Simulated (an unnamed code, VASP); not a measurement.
Al3GaN4 in VASP and in the unnamed code

```
Al Ga N
1.0
    -5.03808    0.00000   -0.00006
     0.00000   -3.12495    0.00000
    -3.53324    0.00000   10.82074
Al Ga N
6 2 8
Direct
  0.00398 0.50000 0.70828
  0.35398 0.50000 0.20828
  0.96986 0.50000 0.04210
  0.61986 0.50000 0.54210
  0.44567 0.00000 0.79047
  0.79567 0.00000 0.29047
  0.83008 0.00000 0.95775
  0.18008 0.00000 0.45775
  0.21883 0.00000 0.95781
  0.56883 0.00000 0.45781
  0.38157 0.50000 0.70822
  0.73157 0.50000 0.20822
  0.34309 0.50000 0.04499
  0.99309 0.50000 0.54499
  0.82528 0.00000 0.78758
  0.17528 0.00000 0.28758
```

Alike in both runs: task single point; functional r2SCAN; k mesh 5 × 7 × 2; occupations gaussian, width 0.05 eV; no spin polarisation.

```csv
,VASP,unnamed code
version,VASP 6.6.1,unnamed code
potentials or method,"VASP PAW PBE potentials, release 64 (Al, Ga_d, N)","scalar-relativistic, plane waves, PAW"
plane-wave cutoff (eV),520,500
valence electrons in the cell,84,84
```

```tsv
	VASP	unnamed code	unnamed code less VASP
gap on the k mesh at the Fermi level (eV)	0.19	0.19	+0.003
least direct gap on the mesh (eV)	0.64	0.64	0.000
pressure (GPa)	9.7	9.7	+0.04
traceless stress, the component that is largest in VASP (GPa)	-6.16	-6.10	+0.051
rms of the force components (eV/Å)	1.782	1.779	-0.0035
```

VASP's potentials were made for PBE, not for r2SCAN. Atom by atom the forces differ by 0.029 eV/Å (rms over components).

Run times:

|  | VASP | unnamed code |
| --- | --- | --- |
| wall time | not given | 27 s |
| run on | 1 core | 2 threads |
| processor | Intel Xeon Platinum 8488C (Sapphire Rapids) | Arm Neoverse V1 |
| launch command | `mpirun -np 1 vasp_std > vasp.out` | `dft run input.yaml --threads 2 --pin off --max-ram 5120MiB --backend cpu --events-out ev --progress --plain --runs-dir out` |

Each run was timed once on a shared host, so it is rough. A run may also have computed things that aren't shown. The unnamed code was a development build. These times show the scale of the cost.
